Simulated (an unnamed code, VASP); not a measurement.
## One calculation of SrSb2H, two programs

```
Sr Sb H
1.0
     4.06617    0.00000    0.00000
     0.00000    6.42002    0.00000
     0.00000    0.00000    5.74456
Sr Sb H
1 2 1
Direct
  0.50000 0.00000 0.00000
  0.50000 0.50000 0.50000
  0.50000 0.50000 0.00000
  0.00000 0.50000 0.00000
```

Alike in both runs: functional PBE; k mesh 6 × 4 × 4; occupations gaussian, width 0.1 eV; no spin polarisation.

The unnamed code relaxed the structure, and its values are those at the end. VASP's run is a single point on that final structure, the one shown.

```csv
,VASP,unnamed code
version,VASP 6.6.1,unnamed code
potentials or method,"VASP PAW PBE potentials, release 64 (Sr_sv, Sb, H)","scalar-relativistic, plane waves, PAW"
plane-wave cutoff (eV),520,420
valence electrons in the cell,21,41
```

|  | VASP | unnamed code | unnamed code less VASP |
| --- | --- | --- | --- |
| gap on the k mesh at the Fermi level (eV) | none | none | - |
| pressure (GPa) | 0.0 | -0.1 | -0.05 |

A gap of «none» marks a metal or a gap that the smearing closes. VASP's potentials hold 21 valence electrons a cell and the unnamed code's 41, so a difference there can come from the potentials and not from the codes.

Neither program's run includes spin-orbit coupling.

How long it took:

- unnamed code: 116 s of wall time on 1 thread of an Arm Neoverse V1, started by `dft run input.yaml --threads 1 --pin off --max-ram 2048MiB --backend cpu --events-out ev --progress --plain --runs-dir out`.

Each run was timed once on a host shared with other jobs, which can slow it. The unnamed code's time covers its whole relaxation, of 15 steps. The unnamed code was a development build.
